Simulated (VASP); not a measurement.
# Ba8Zr8HO24 (a cell with a defect) in VASP: notebook

The runs below take Ba8Zr8HO24 (a cell with a defect) through single point, with PBE.

All numbers are computed with VASP 6.6.1; they aren't measurements. Logs are shortened: lines on timing, memory, paths and dates and some standing lists are left out, and cuts for length are marked.

### 1 The cell of the first run

The cell holds a defect, 41 atoms: a = 8.454 Å, b = 8.454 Å, c = 8.454 Å, α = 90.00°, β = 90.00°, γ = 90.00°.

### 2 Single point, PBE

File INCAR:

```
ALGO     = Normal         # electronic algorithm
EDIFF    = 1E-6           # SCF threshold, eV
ENCUT    = 520            # plane-wave cutoff, eV
GGA      = PE             # functional
ISIF     = 2              # what is computed and relaxed
ISMEAR   = 0              # smearing method
LASPH    = True           # aspherical terms in the spheres
LCHARG   = False          # write CHGCAR
LREAL    = Auto         
LUSENCCL = False        
LWAVE    = False          # write WAVECAR
NBANDS   = 186            # bands
NELECT   = 320.0        
NELM     = 100            # most SCF steps
PREC     = Accurate       # precision mode
SIGMA    = 0.02           # smearing width, eV
```

File KPOINTS:

```
Automatic mesh
0
Gamma
  2 2 2
  0.5 0.5 0.5
```

File POSCAR:

```
Ba8Zr8HO24
1.0
    0.0000000000      0.0000000000     -8.4543252743
    0.0000000000     -8.4543252743      0.0000000000
   -8.4543252743      0.0000000000      0.0000000000
Ba Zr O H
8 8 24 1
Direct
    0.4955851430     -0.0000087529      0.5058132803
    1.0044895038     -0.0000050862      0.5061833867
    0.4951004207      0.4999918814      0.5050103777
    1.0033193336      0.4999893975      0.5064583939
    0.5002114140     -0.0000042582      0.9982576641
    1.0139117815     -0.0000105272      0.9823745516
    0.4944847595      0.4999905803      0.9958075573
    1.0064119517      0.4999960213      0.9923890704
    0.2470722302      0.2485818716      0.2494445070
    0.7475578234      0.2644795330      0.2504383178
    0.2470702194      0.7514117087      0.2494432059
    0.7475528555      0.7354958318      0.2504385544
    0.2522081811      0.2506237850      0.7487762529
    0.7505626758      0.2499714562      0.7515773044
    0.2522085360      0.7493631714      0.7487764895
    0.7505631489      0.7500220058      0.7515788421
    0.2495118098      0.2564259039     -0.0006651033
    0.7495317242      0.2296185606      0.0022034875
    0.2495141755      0.7435595149     -0.0006647485
    0.7495230896      0.7703765574      0.0022072725
    0.2499616387      0.2436181402      0.4994140707
    0.7499584880      0.2695059542      0.4987191601
    0.2499544235      0.7563673969      0.4994135975
    0.7499606171      0.7304858519      0.4987227086
    0.2260737478      0.4999953116      0.2555379560
    0.7753401705      0.4999955482      0.2285667912
    0.2719137158      0.9999940534      0.2432813895
    0.7282604821      0.9999979568      0.2664129812
    0.2579541157      0.4999922363      0.7431878708
    0.7445223357      0.4999942471      0.7695957736
    0.2453596157      0.9999916878      0.7541659202
    0.7580865169      0.9999939351      0.7317426050
   -0.0045778934      0.2192678824      0.2494002693
    0.5007262984      0.2693582191      0.2500808677
   -0.0045860549      0.7807401284      0.2494038178
    0.5007209757      0.7306326406      0.2500818139
    0.0012960230      0.2564480227      0.7502668509
    0.5007130507      0.2432959383      0.7494284635
    0.0012956682      0.7435403531      0.7502659046
    0.5007122228      0.7566897171      0.7494309474
    0.8339200080     -0.0000411624      0.2200775271
```

Potentials or basis: VASP PAW PBE potentials, release 64 (Ba_sv, Zr_sv, O, H).

On the command line:

```
$ cat potpaw_PBE.64/Ba_sv/POTCAR potpaw_PBE.64/Zr_sv/POTCAR potpaw_PBE.64/O/POTCAR potpaw_PBE.64/H/POTCAR > POTCAR
$ mpirun -np 1 vasp_std > vasp.out
```

OUTCAR:

```text
EDIFF = 1E-6
   ENCUT = 520
   GGA = PE
   ISIF = 2
   ISMEAR = 0
   LASPH = True
   LREAL = Auto
   NELECT = 320.0
   NELM = 100
   PREC = Accurate

 ion  position               nearest neighbor table
   1  0.496  1.000  0.506-  28 2.82  40 2.91  38 2.91  27 2.92  21 2.93  23 2.93  32 2.93  31 2.98
                            24 3.13  22 3.13  36 3.14  34 3.14  15 3.60  13 3.60  16 3.66  14 3.66
   2  0.004  1.000  0.506-  41 2.82  32 2.82  35 2.86  33 2.86  31 2.92  23 2.92  21 2.92  37 2.99
                            39 2.99  28 3.09  24 3.13  22 3.13  27 3.17  13 3.62  15 3.62  11 3.65
   3  0.495  0.500  0.505-  29 2.84  22 2.91  24 2.91  34 2.91  36 2.91  38 3.00  40 3.00  21 3.00
                            23 3.00  30 3.07  25 3.10  26 3.33  13 3.59  15 3.59  12 3.63  10 3.63
   4  0.003  0.500  0.506-  25 2.84  22 2.90  24 2.90  37 2.91  39 2.91  29 2.94  23 3.01  21 3.01
                            26 3.04  30 3.12  33 3.22  35 3.22  13 3.62  15 3.62  10 3.65  12 3.65
   5  0.500  1.000  0.998-  27 2.83  20 2.87  18 2.87  38 2.94  40 2.94  28 2.98  31 2.98  17 3.03
                            19 3.03  34 3.12  36 3.12  32 3.14  16 3.65  14 3.65  13 3.65  15 3.65
   6  0.014  1.000  0.982-  41 2.52  31 2.75  35 2.93  33 2.93  39 2.93  37 2.93  19 2.95  17 2.95
                            20 2.97  18 2.97  32 3.03  27 3.10  15 3.53  13 3.53  16 3.64  14 3.64
   7  0.494  0.500  0.996-  30 2.85  34 2.90  36 2.90  17 2.92  19 2.92  29 2.93  38 3.01  40 3.01
                            26 3.08  18 3.14  20 3.14  25 3.16  13 3.61  15 3.61  12 3.63  10 3.63
   8  0.006  0.500  0.992-  26 2.79  25 2.90  39 2.90  37 2.90  30 2.91  19 2.91  17 2.91  29 2.99
                            18 3.15  20 3.15  33 3.22  35 3.22  15 3.61  13 3.61  16 3.65  14 3.65
   9  0.247  0.249  0.249-  27 2.11  21 2.11  17 2.12  25 2.13  33 2.14  34 2.15   2 3.65   8 3.66
                             6 3.66   4 3.67   7 3.67   5 3.68   1 3.68   3 3.69
  10  0.748  0.264  0.250-  26 2.01  34 2.09  22 2.10  18 2.12  33 2.13  28 2.25  41 2.37   3 3.63
                             7 3.63   4 3.65   8 3.68   5 3.73   1 3.77   2 3.79   6 3.90
  11  0.247  0.751  0.249-  27 2.11  23 2.11  19 2.12  25 2.13  35 2.14  36 2.15   2 3.65   8 3.66
                             6 3.66   4 3.67   7 3.67   5 3.68   1 3.68   3 3.69
  12  0.748  0.735  0.250-  26 2.01  36 2.09  24 2.10  20 2.12  35 2.13  28 2.25  41 2.37   3 3.63
                             7 3.63   4 3.65   8 3.68   5 3.73   1 3.77   2 3.79   6 3.90
  13  0.252  0.251  0.749-  38 2.10  21 2.11  29 2.11  17 2.12  31 2.12  37 2.12   6 3.53   3 3.59
                             1 3.60   7 3.61   8 3.61   4 3.62   2 3.62   5 3.65
  14  0.751  0.250  0.752-  38 2.11  30 2.12  37 2.12  32 2.12  18 2.13  22 2.14   6 3.64   8 3.65
                             5 3.65   4 3.65   2 3.66   7 3.66   1 3.66   3 3.67
  15  0.252  0.749  0.749-  40 2.10  23 2.11  29 2.11  19 2.12  31 2.12  39 2.12   6 3.53   3 3.59
                             1 3.60   7 3.61   8 3.61   4 3.62   2 3.62   5 3.65
  16  0.751  0.750  0.752-  40 2.11  30 2.12  39 2.12  32 2.12  20 2.13  24 2.14   6 3.64   8 3.65
                             5 3.65   4 3.65   2 3.66   7 3.66   1 3.66   3 3.67
  17  0.250  0.256  0.999-   9 2.12  13 2.12   8 2.91   7 2.92   6 2.95   5 3.03
  18  0.750  0.230  0.002-  10 2.12  14 2.13   5 2.87   6 2.97   7 3.14   8 3.15
  19  0.250  0.744  0.999-  11 2.12  15 2.12   8 2.91   7 2.92   6 2.95   5 3.03
  20  0.750  0.770  0.002-  12 2.12  16 2.13   5 2.87   6 2.97   7 3.14   8 3.15
  21  0.250  0.244  0.499-  13 2.11   9 2.11   2 2.92   1 2.93   3 3.00   4 3.01
  22  0.750  0.270  0.499-  10 2.10  14 2.14   4 2.90   3 2.91   1 3.13   2 3.13
[... 16 lines left out ...]
  39  0.001  0.744  0.750-  16 2.12  15 2.12   8 2.90   4 2.91   6 2.93   2 2.99
  40  0.501  0.757  0.749-  15 2.10  16 2.11   1 2.91   5 2.94   3 3.00   7 3.01
  41  0.834  1.000  0.220-  28 0.98  12 2.37  10 2.37   6 2.52   2 2.82

  LATTYP: Found a simple cubic cell.
 ALAT       =     8.4543252743

  Lattice vectors:

 A1 = (   0.0000000000,   0.0000000000,  -8.4543252743)
 A2 = (   0.0000000000,  -8.4543252743,   0.0000000000)
 A3 = (  -8.4543252743,   0.0000000000,   0.0000000000)

Analysis of symmetry for initial positions (statically):
=====================================================================
 Subroutine PRICEL returns:
 Original cell was already a primitive cell.

 Routine SETGRP: Setting up the symmetry group for a
 simple cubic supercell.

 Subroutine GETGRP returns: Found  1 space group operations
 (whereof  1 operations were pure point group operations)
 out of a pool of 48 trial point group operations.

The static configuration has the point symmetry C_1 .

Analysis of symmetry for dynamics (positions and initial velocities):
=====================================================================
 Subroutine PRICEL returns:
 Original cell was already a primitive cell.

[... 125 lines left out ...]
    -0.000000000 -0.000000000 -0.059141325     0.500000000  0.000000000  0.000000000
    -0.000000000 -0.059141325 -0.000000000     0.000000000  0.500000000  0.000000000
    -0.059141325 -0.000000000 -0.000000000     0.000000000  0.000000000  0.500000000

  Length of vectors
     0.059141325  0.059141325  0.059141325

  Shift w.r.t. Gamma in fractional coordinates (k-lattice)
     0.500000000  0.500000000  0.500000000

 Subroutine IBZKPT returns following result:
 ===========================================

 Found      4 irreducible k-points:

 Following reciprocal coordinates:
            Coordinates               Weight
  0.250000  0.250000  0.250000      2.000000
 -0.250000  0.250000  0.250000      2.000000
 -0.250000 -0.250000  0.250000      2.000000
  0.250000 -0.250000  0.250000      2.000000
   k-points           NKPTS =      4   k-points in BZ     NKDIM =      4   number of bands    NBANDS=    186
   number of dos      NEDOS =    301   number of ions     NIONS =     41
   total plane-waves  NPLWV = 262144
   dimension x,y,z NGX =    64 NGY =   64 NGZ =   64
   dimension x,y,z NGXF=   128 NGYF=  128 NGZF=  128
   ions per type =               8   8  24   1
   NGX,Y,Z   is equivalent  to a cutoff of  12.58, 12.58, 12.58 a.u.
   NGXF,Y,Z  is equivalent  to a cutoff of  25.17, 25.17, 25.17 a.u.
 SYSTEM =  unknown system
   PREC   = accura    normal or accurate (medium, high low for compatibility)
   ISTART =      0    job   : 0-new  1-cont  2-samecut
   ICHARG =      2    charge: 1-file 2-atom 10-const
   ISPIN  =      1    spin polarized calculation?
   LNONCOLLINEAR =      F non collinear calculations
   LSORBIT =      F    spin-orbit coupling
   LASPH  =      T    aspherical Exc in radial PAW
   ENCUT  =  520.0 eV  38.22 Ry    6.18 a.u.  15.72 15.72 15.72*2*pi/ulx,y,z
   NELM   =    100;   NELMIN=  2; NELMDL= -5     # of ELM steps
   EDIFF  = 0.1E-05   stopping-criterion for ELM
   LREAL  =      T    real-space projection
   EDIFFG = 0.1E-04   stopping-criterion for IOM
   NSW    =      0    number of steps for IOM
   IBRION =     -1    ionic relax: 0-MD 1-quasi-New 2-CG
   NFREE  =      0    steps in history (QN), initial steepest desc. (CG)
   ISIF   =      2    stress and relaxation
   ISYM   =      2    0-nonsym 1-usesym 2-fastsym
   POTIM  = 0.5000    time-step for ionic-motion
   TEBEG  =    0.0;   TEEND  =   0.0 temperature during run
   PSTRESS=    0.0 pullay stress
   NELECT =     320.0000    total number of electrons
   NUPDOWN=      -1.0000    fix difference up-down
   EMIN   =  10.00;   EMAX   =-10.00  energy-range for DOS
   EFERMI =   0.00;   METHOD = LEGACY
   ISMEAR =     0;   SIGMA  =   0.02  broadening in eV -4-tet -1-fermi 0-gaus
   EFERMI_NEDOS =   21; number of points for ismear=-14 and -15
   IALGO  =     38    algorithm
   IMIX   =      4    mixing-type and parameters
     AMIX     =   0.40;   BMIX     =  1.00
     AMIX_MAG =   1.60;   BMIX_MAG =  1.00
  volume/ion in A,a.u.               =      14.74        99.46
  Fermi-wavevector in a.u.,A,eV,Ry     =   1.324481  2.502907 23.868034  1.754251
  Thomas-Fermi vector in A             =   2.454013
   LORBIT       =      0    0 simple, 1 ext, 2 COOP (PROOUT), +10 PAW based schemes
   GGA     = PE    functional components
   LHFCALC =     F    Hartree Fock is set to
   AEXX    =    0.0000 exact exchange contribution
   IVDW    =     0    specifies the selected vdW correction
   LEPSILON=     F    determine dielectric tensor
   LRPA    =     F    only Hartree local field effects (RPA)
 non-spin polarized calculation
 Gauss-broadening in eV      SIGMA  =   0.02
  energy-cutoff  :      520.00
  volume of cell :      604.28
 maximum number of plane-waves:     16257
 NGX is ok and might be reduce to    64
   NGX = 31   NGY = 31   NGZ = 31

 number of electron     319.9999954 magnetization

 Free energy of the ion-electron system (eV)
  ---------------------------------------------------
  ext. energy  EPLUGINS =         0.00000000
  ---------------------------------------------------
  free energy    TOTEN  =      -341.91559520 eV

  energy without entropy =     -341.91559520  energy(sigma->0) =     -341.91559520

 E-fermi :   3.6552     XC(G=0): -10.6352

 val. band max:        3.4473903296   @ k =  -0.2500  -0.2500   0.2500
 cond. band min:       7.3595985879   @ k =   0.2500   0.2500   0.2500
 fundamental gap:      3.9122082583
 Fermi energy:         3.6552422377

 k-point     1 :       0.2500    0.2500    0.2500
  band No.  band energies     occupation
      1     -43.7304      2.00000
      2     -43.7268      2.00000
      3     -43.6049      2.00000
      4     -43.6029      2.00000
      5     -43.5499      2.00000
      6     -43.5479      2.00000
[... 689 lines left out ...]
    171       8.7306      0.00000
    172       8.7507      0.00000
 [bands above 172 left out]

------------------------ aborting loop because EDIFF is reached ----------------------------------------

  FORCE on cell =-STRESS in cart. coord.  units (eV):
  Direction    XX          YY          ZZ          XY          YZ          ZX
  --------------------------------------------------------------------------------------
  -------------------------------------------------------------------------------------
  Total       -2.3547411      1.0579504     -4.4277304     -0.0008216      0.0015552     -1.6496030
  in kB       -6.2433387      2.8050398    -11.7396430     -0.0021784      0.0041233     -4.3737421
  external PRESSURE =      -5.0593140 kB  Pullay stress =       0.0000000 kB

 VOLUME and BASIS-vectors are now :
 -----------------------------------------------------------------------------
  energy-cutoff  :      520.00
  volume of cell :      604.28
      direct lattice vectors                 reciprocal lattice vectors
     0.000000000  0.000000000 -8.454325274    -0.000000000 -0.000000000 -0.118282650
     0.000000000 -8.454325274  0.000000000    -0.000000000 -0.118282650 -0.000000000
    -8.454325274  0.000000000  0.000000000    -0.118282650 -0.000000000 -0.000000000

 POSITION                                       TOTAL-FORCE (eV/Angst)
 -----------------------------------------------------------------------------------
     -4.27631     -8.45425     -4.18984         0.033585     -0.000042     -0.030181
     -4.27944     -8.45428     -0.03796        -0.032677      0.000024     -0.002723
     -4.26952     -4.22709     -4.18574         0.013655     -0.000141      0.001452
     -4.28176     -4.22707     -0.02806         0.014397     -0.000265      0.019660
     -8.43959     -8.45429     -4.22895        -0.000653      0.000039     -0.009866
     -8.30531     -8.45424     -0.11761        -0.023678     -0.000450      0.070308
[... 33 lines left out ...]
     -6.33593     -6.39730     -4.23318         0.003106      0.002667      0.005721
     -1.86061     -8.45398     -7.05023        -0.174498     -0.000334     -0.275092
 -----------------------------------------------------------------------------------
    total drift:                               -0.007643      0.001476     -0.003932

  FREE ENERGIE OF THE ION-ELECTRON SYSTEM (eV)
  ---------------------------------------------------
  free  energy   TOTEN  =      -341.9155952029 eV

  energy  without entropy=     -341.9155952029  energy(sigma->0) =     -341.91559520
```

It took 55 s on 1 × NVIDIA H100 80GB with 1 thread of Intel Xeon 8481C, shared host; peak memory 1.6 GiB.

What came out:

```yaml
Free_energy: -341.9156 eV
Largest_force: 0.326 eV/Å
```

Forces on the atoms (eV/Å):
```
Ba   0.034  0.000 -0.030
Ba  -0.033  0.000 -0.003
Ba   0.014  0.000  0.001
Ba   0.014  0.000  0.020
Ba  -0.001  0.000 -0.010
Ba  -0.024  0.000  0.070
Ba  -0.010  0.000 -0.009
Ba  -0.002  0.000  0.018
Zr  -0.001 -0.002  0.005
Zr   0.010  0.011  0.023
Zr  -0.001  0.003  0.005
Zr   0.009 -0.012  0.023
Zr   0.001 -0.003  0.006
Zr   0.009  0.002 -0.006
Zr   0.002  0.003  0.006
Zr   0.010 -0.002 -0.006
O    0.003  0.011 -0.002
O    0.011 -0.064 -0.002
O    0.003 -0.012 -0.002
O    0.011  0.064 -0.003
O    0.009 -0.013  0.009
O    0.014  0.037  0.002
O    0.009  0.013  0.009
O    0.014 -0.037  0.003
O    0.006  0.000 -0.013
O   -0.034  0.001  0.013
O   -0.005  0.000  0.028
O    0.000  0.000  0.088
O   -0.007  0.000  0.005
O    0.053  0.000  0.005
O    0.022  0.000 -0.024
O   -0.033  0.000  0.010
O    0.015  0.013  0.007
O    0.004  0.029  0.003
O    0.015 -0.013  0.007
O    0.004 -0.029  0.003
O    0.011 -0.004  0.001
O    0.003 -0.003  0.006
O    0.011  0.004  0.001
O    0.003  0.003  0.006
H   -0.174  0.000 -0.275
```

Levels at points of the mesh, in eV from the Fermi level:
```tsv
k point	band 157	band 158	band 159	band 160	band 161	band 162	band 163	band 164
(0.25, 0.25, 0.25)	-0.32	-0.30	-0.23	-0.21	3.70	3.73	3.77	3.96
```

Caveat: the cell carries a net charge on a neutralising background, which shifts energy and pressure; the cell is charged against a uniform background, so pressure and absolute levels hang on convention; spin-orbit coupling is left out, which moves the levels of the heavy elements.

(Part 1 of 2 ends here.)
